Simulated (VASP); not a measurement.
Here is a VASP 6.6.1 calculation.

File INCAR:

```
PREC = Accurate
ENCUT = 520
EDIFF = 1E-6
ISMEAR = -1
SIGMA = 0.06122561905347299
LREAL = F
LASPH = T
NELM = 60
ALGO = Normal
ISIF = 2
LWAVE = F
LCHARG = F
GGA = PE
NBANDS = 10
```

KPOINTS

```
Automatic mesh
0
Gamma
  19 19 19
```

File POSCAR:

```
Fe
1.0
   -1.3888810567      1.3888810567      1.3888810567
    1.3888810567     -1.3888810567      1.3888810567
    1.3888810567      1.3888810567     -1.3888810567
Fe
1
Direct
    0.0000000000      0.0000000000      0.0000000000
```

Potentials or basis: VASP PAW PBE potentials, release 64 (Fe).

Launch:

```sh
$ cat potpaw_PBE.64/Fe/POTCAR > POTCAR
$ mpirun -np 1 vasp_std > vasp.out
```

Q: What does it give for the pressure?

A: -5.6 GPa.

Q: What does it give for the band gap on the k mesh?

A: Zero (band 4 reaches 7.45 eV, above the bottom of band 5 at 5.40 eV).

Caveat: the run has no spin polarisation. Spin polarisation is off, so any magnetic state and its effect on volume and gap are missing.

Timing: the PBE single point behind this took 25 s (wall time) on one MPI rank of Intel Xeon Platinum 8259CL (Skylake/Cascade Lake). The host was shared, so the time is rough.
